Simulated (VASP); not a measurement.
## W4O: single point with PBEsol+U

System: W4O, a slab with vacuum.

```
W O
1.0
     2.73176    0.00000    0.00000
    -0.91059    2.57552    0.00000
     0.00000    0.00000   25.69141
W O
4 1
Direct
  0.50000 0.50000 0.33085
  0.00000 0.00000 0.41767
  0.50000 0.50000 0.50332
  0.00000 0.00000 0.59591
  0.00000 0.00000 0.66212
```

```json
{
  "Program": "VASP 6.6.1",
  "Task": "single point",
  "Functional": "PBEsol",
  "Potentials or basis": "VASP PAW PBE potentials, release 64 (W_sv, O)",
  "Cutoff": "520 eV",
  "k mesh": "11 × 11 × 1",
  "Occupations": "gaussian, width 0.1 eV",
  "Spin": "no spin polarisation",
  "Hubbard terms": "W d U = 2.0 eV",
  "Dipole correction": "yes",
  "Further INCAR settings": "ALGO = Normal; EDIFF = 1e-06; NBANDS = 39; NELMDL = -8"
}
```

```json
{
 "Largest force": "0.886 eV/Å",
 "Band gap on the k mesh": "zero (bands 31 and 32 overlap by 1.81 eV)"
}
```

Forces on the atoms (eV/Å):
```
W    0.000  0.000  0.413
W    0.000  0.000 -0.718
W    0.000  0.000  0.103
W    0.000  0.000 -0.684
O    0.000  0.000  0.886
```

Levels at points of the mesh, in eV from the Fermi level:
| k point | band 29 | band 30 | band 31 | band 32 | band 33 | band 34 |
| --- | --- | --- | --- | --- | --- | --- |
| (0.00, 0.00, 0.00) | -1.37 | -1.13 | -0.68 | -0.38 | 0.44 | 1.69 |

Eigenvalues of the final occupation matrices:
```csv
site,spin,trace,eigenvalues
site 1 d,1,1.66,0.25 0.26 0.36 0.36 0.43
site 1 d,2,1.66,0.25 0.26 0.36 0.36 0.43
site 2 d,1,1.70,0.24 0.24 0.40 0.40 0.41
site 2 d,2,1.70,0.24 0.24 0.40 0.40 0.41
site 3 d,1,1.70,0.24 0.25 0.39 0.40 0.42
site 3 d,2,1.70,0.24 0.25 0.39 0.40 0.42
site 4 d,1,1.77,0.28 0.29 0.31 0.42 0.46
site 4 d,2,1.77,0.28 0.29 0.31 0.42 0.46
```

Wall time 20 min on 1 thread of Intel Xeon 8259CL, on a shared host, peak memory 0.38 GiB.

Caveat: the PAW data sets were made with another functional, which shifts forces and pressure a little; spin-orbit coupling is left out, which moves the levels of the heavy elements; U without spin polarisation on a metal has little footing.
